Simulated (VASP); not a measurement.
Write the native input for VASP 6.6.1 that does the following.

```
Task                   : single point
Functional             : PBE
Potentials or basis    : VASP PAW PBE potentials, release 64 (Ga_d, As)
Cutoff                 : 520 eV
k mesh                 : 6 × 6 × 6
Occupations            : gaussian, width 0.1 eV
Spin                   : no spin polarisation
Dipole correction      : no
Further INCAR settings : ALGO = Normal; EDIFF = 1e-06; NBANDS = 16
```

The structure of GaAs lies in POSCAR:

```
GaAs
1.0
    0.0000000000      2.6967917650      2.6967917650
    2.6967917650      0.0000000000      2.6967917650
    2.6967917650      2.6967917650      0.0000000000
Ga As
1 1
Direct
    0.0000000000      0.0000000000      0.0000000000
    0.5000000000      0.5000000000      0.5000000000
```

These files were run (other wordings do the same):

INCAR

```
ALGO     = Normal         # electronic algorithm
EDIFF    = 1E-6           # SCF threshold, eV
ENCUT    = 520            # plane-wave cutoff, eV
GGA      = PE             # functional
ISIF     = 2              # what is computed and relaxed
ISMEAR   = 0              # smearing method
LASPH    = T              # aspherical terms in the spheres
LCHARG   = T              # write CHGCAR
LELF     = T              # ELF
LREAL    = F              # projectors in reciprocal space
LVHAR    = T            
LWAVE    = F              # write WAVECAR
NBANDS   = 16             # bands
NELM     = 60             # most SCF steps
PREC     = Accurate       # precision mode
SIGMA    = 0.1            # smearing width, eV
```

KPOINTS

```
k-points
0
Gamma
  6 6 6
```

Potentials or basis: VASP PAW PBE potentials, release 64 (Ga_d, As).

The run is started by

```console
$ cat potpaw_PBE.64/Ga_d/POTCAR potpaw_PBE.64/As/POTCAR > POTCAR
$ mpirun -np 1 vasp_std > vasp.out
```

Results of the run:

* Pressure: 0.1 GPa
* Band gap on the k mesh: zero (bands 9 and 10 overlap by 3.14 eV)

Wall time 8.5 s on 1 thread of Intel(R) Xeon(R) Platinum 8488C (Sapphire Rapids), on a shared host, peak memory 0.15 GiB.
